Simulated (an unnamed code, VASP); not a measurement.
## Pb: VASP beside the unnamed code

```
Pb
1.0
     2.97658   -1.71459    0.00000
     2.97658    1.71459    0.00000
    -2.07228    0.00000    5.97080
Pb
2
Cartesian
  3.9034 0.0000 4.3365
  -0.0225 0.0000 1.6343
```

Change from the starting cell: volume scaled by 0.94.

Alike in both runs: task single point; functional LDA; k mesh 9 × 9 × 5; occupations fermi-dirac, width 0.05 eV; no spin polarisation.

```csv
,VASP,unnamed code
version,VASP 6.6.1,unnamed code
potentials or method,"VASP PAW LDA potentials, release 64 (Pb_d), cutoff 520 eV","all-electron LAPW, scalar-relativistic"
```

|  | VASP | unnamed code | unnamed code less VASP |
| --- | --- | --- | --- |
| gap on the k mesh at the Fermi level (eV) | none | none | - |
| pressure (GPa) | -0.6 | -0.7 | -0.06 |
| traceless stress, the component that is largest in VASP (GPa) | 0.08 | 0.07 | -0.010 |
| rms of the force components (eV/Å) | 0.036 | 0.040 | +0.0036 |

LDA's correlation is that of Perdew and Zunger in VASP and of Perdew and Wang (1992) in the unnamed code. Atom by atom the forces differ by 0.004 eV/Å (rms over components). A gap of «none» marks a metal or a gap that the smearing closes. The unnamed code ran all-electron here, and VASP with PAW potentials.

Spin-orbit coupling is off throughout.

Run times:

- unnamed code: 34 s of wall time on 1 thread of an Arm Neoverse V2, started by `dft run input.yaml --threads 1 --pin off --max-ram 3072MiB --backend cpu --events-out ev --progress --plain --runs-dir out`.

Each run was timed once on a shared host, so it is rough. A run may also have computed things that aren't shown. The unnamed code was a development build. These times show the scale of the cost.
